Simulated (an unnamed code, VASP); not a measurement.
# One calculation of TiAl6Ni5, two programs

```
Ti Al Ni
1.0
     2.89119    0.00000    0.00000
     0.00000    2.89119    0.00000
     0.00000    0.00000   18.36074
Ti Al Ni
1 6 5
Direct
  0.50000 0.50000 0.00000
  0.00000 0.00000 0.73597
  0.00000 0.00000 0.57869
  0.00000 0.00000 0.42131
  0.00000 0.00000 0.26403
  0.00000 0.00000 0.10661
  0.00000 0.00000 0.89339
  0.50000 0.50000 0.65738
  0.50000 0.50000 0.50000
  0.50000 0.50000 0.34262
  0.50000 0.50000 0.18559
  0.50000 0.50000 0.81441
```

Alike in both runs: functional PBE; k mesh 14 × 14 × 2; occupations gaussian, width 0.1 eV; no spin polarisation.

The unnamed code relaxed the structure, and its values are those at the end. VASP's run is a single point on that final structure, the one shown.

|  | VASP | unnamed code |
| --- | --- | --- |
| version | VASP 6.6.1 | unnamed code |
| potentials or method | VASP PAW PBE potentials, release 64 (Ti_sv, Al, Ni) | scalar-relativistic, plane waves, PAW |
| plane-wave cutoff (eV) | 520 | 420 |
| valence electrons in the cell | 80 | 120 |

|  | VASP | unnamed code | unnamed code less VASP |
| --- | --- | --- | --- |
| gap on the k mesh at the Fermi level (eV) | none | none | - |
| pressure (GPa) | 0.0 | 0.0 | +0.01 |

A gap of «none» marks a metal or a gap that the smearing closes. VASP's potentials hold 80 valence electrons a cell and the unnamed code's 120, so a difference there can come from the potentials and not from the codes.

Run times:

|  | unnamed code | VASP |
| --- | --- | --- |
| wall time | 88 s | not given |
| run on | 4 threads | 1 core |
| processor | Arm Neoverse V1 | Intel Xeon Platinum 8488C (Sapphire Rapids) |
| launch command | `dft run input.yaml --threads 4 --pin off --max-ram 8192MiB --backend cpu --events-out ev --progress --plain --runs-dir out` | `mpirun -np 1 vasp_std > vasp.out` |

Each time is that of a single run on a host shared with other jobs, which can slow it. The unnamed code's time covers its whole relaxation, of 6 steps. The unnamed code was a development build. These times show the scale of the cost.
